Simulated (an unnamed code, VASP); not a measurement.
**TiO2: VASP beside the unnamed code**

File POSCAR:

```
TiO2
1.0
    6.0704105496     -1.8580131025      0.0000000000
    6.0704105496      1.8580131025      0.0000000000
   -1.9022644521      0.0000000000      6.2434298064
Ti O
4 8
Direct
    0.9000710000      0.9000710000      0.2896020000
    0.1952860000      0.1952860000      0.2837620000
    0.0999290000      0.0999290000      0.7103980000
    0.8047140000      0.8047140000      0.7162380000
    0.3619310000      0.3619310000      0.2933970000
    0.2634885000      0.2634885000      0.6525000000
    0.8671885000      0.8671885000      0.9952910000
    0.7365115000      0.7365115000      0.3475000000
    0.9416475000      0.9416475000      0.6300210000
    0.1328115000      0.1328115000      0.0047090000
    0.6380690000      0.6380690000      0.7066030000
    0.0583525000      0.0583525000      0.3699790000
```

The input INCAR.step1:

```
SYSTEM = TiO2
ALGO = Normal
EDIFF = 1E-4
ENCUT = 520
GGA = PE
ISMEAR = -1
LASPH = .TRUE.
LCHARG = .FALSE.
LREAL = .FALSE.
LWAVE = .TRUE.
NBANDS = 60
NELM = 100
PREC = Accurate
SIGMA = 0.05
```

File INCAR.step2:

```
SYSTEM = TiO2
ALGO = Normal
EDIFF = 1E-6
ENCUT = 520
ISIF = 2
ISMEAR = -1
ISTART = 1
IVDW = 13
LASPH = .TRUE.
LCHARG = .TRUE.
LELF = .TRUE.
LMIXTAU = .TRUE.
LREAL = .FALSE.
LVHAR = .TRUE.
LWAVE = .FALSE.
METAGGA = R2SCAN
NBANDS = 60
NELM = 100
PREC = Accurate
SIGMA = 0.05
VDW_A1 = 0.51559235
VDW_A2 = 5.77342911
VDW_S6 = 1.0
VDW_S8 = 0.6018749
```

Contents of KPOINTS:

```
k-points
0
G
  8 8 4
  0 0 0
```

input.yaml

```yaml
crystal:
  lattice:
    - [6.0704105496, -1.8580131025, 0.0]
    - [6.0704105496, 1.8580131025, 0.0]
    - [-1.9022644521, 0.0, 6.2434298064]
  atoms:
    - { symbol: Ti, position: [0.900071, 0.900071, 0.289602] }
    - { symbol: Ti, position: [0.195286, 0.195286, 0.283762] }
    - { symbol: Ti, position: [0.099929, 0.099929, 0.710398] }
    - { symbol: Ti, position: [0.804714, 0.804714, 0.716238] }
    - { symbol: O, position: [0.361931, 0.361931, 0.293397] }
    - { symbol: O, position: [0.2634885, 0.2634885, 0.6525] }
    - { symbol: O, position: [0.8671885, 0.8671885, 0.995291] }
    - { symbol: O, position: [0.7365115, 0.7365115, 0.3475] }
    - { symbol: O, position: [0.9416475, 0.9416475, 0.630021] }
    - { symbol: O, position: [0.1328115, 0.1328115, 0.004709] }
    - { symbol: O, position: [0.638069, 0.638069, 0.706603] }
    - { symbol: O, position: [0.0583525, 0.0583525, 0.369979] }
hamiltonian:
  xc: r2scan
  pseudopotentials: { kind: paw }
  dispersion: d4
kpoints:
  mp_grid: { grid: [8, 8, 4] }
scf:
  occupations: { method: fermi_dirac, width: 0.05 }
output:
  forces: true
  stress: true
  eigenvalues: true
  write_density: true
  write_potential: true
  elf: true
  volumetric_format: npy
```

Alike in both runs: task single point; functional r2SCAN; dispersion D4; k mesh 8 × 8 × 4; occupations fermi-dirac, width 0.05 eV; no spin polarisation.

|  | VASP | unnamed code |
| --- | --- | --- |
| version | VASP 6.6.1 | unnamed code |
| potentials or method | VASP PAW PBE potentials, release 64 (Ti_sv, O) | unnamed-code PAW |
| plane-wave cutoff (eV) | 520 | 500 |
| valence electrons in the cell | 96 | 96 |

|  | VASP | unnamed code | unnamed code less VASP |
| --- | --- | --- | --- |
| gap on the k mesh at the Fermi level (eV) | 3.29 | 3.27 | -0.018 |
| least direct gap on the mesh (eV) | 3.49 | 3.47 | -0.021 |
| pressure (GPa) | 2.8 | 1.6 | -1.19 |
| traceless stress, the component that is largest in VASP (GPa) | 0.21 | 0.09 | -0.120 |
| rms of the force components (eV/Å) | 0.075 | 0.035 | -0.0402 |

VASP's potentials were made for PBE, not for r2SCAN. Atom by atom the forces differ by 0.048 eV/Å (rms over components).

Run times:

- unnamed code: 61 s of wall time on 2 threads of an Arm Neoverse V1, started by `dft run input.yaml --threads 2 --pin off --max-ram 5120MiB --backend cpu --events-out ev --progress --plain --runs-dir out`.

Each run was timed once on a shared host, so it is rough. A run may also have computed things that aren't shown. The unnamed code was a development build. These times show the scale of the cost.
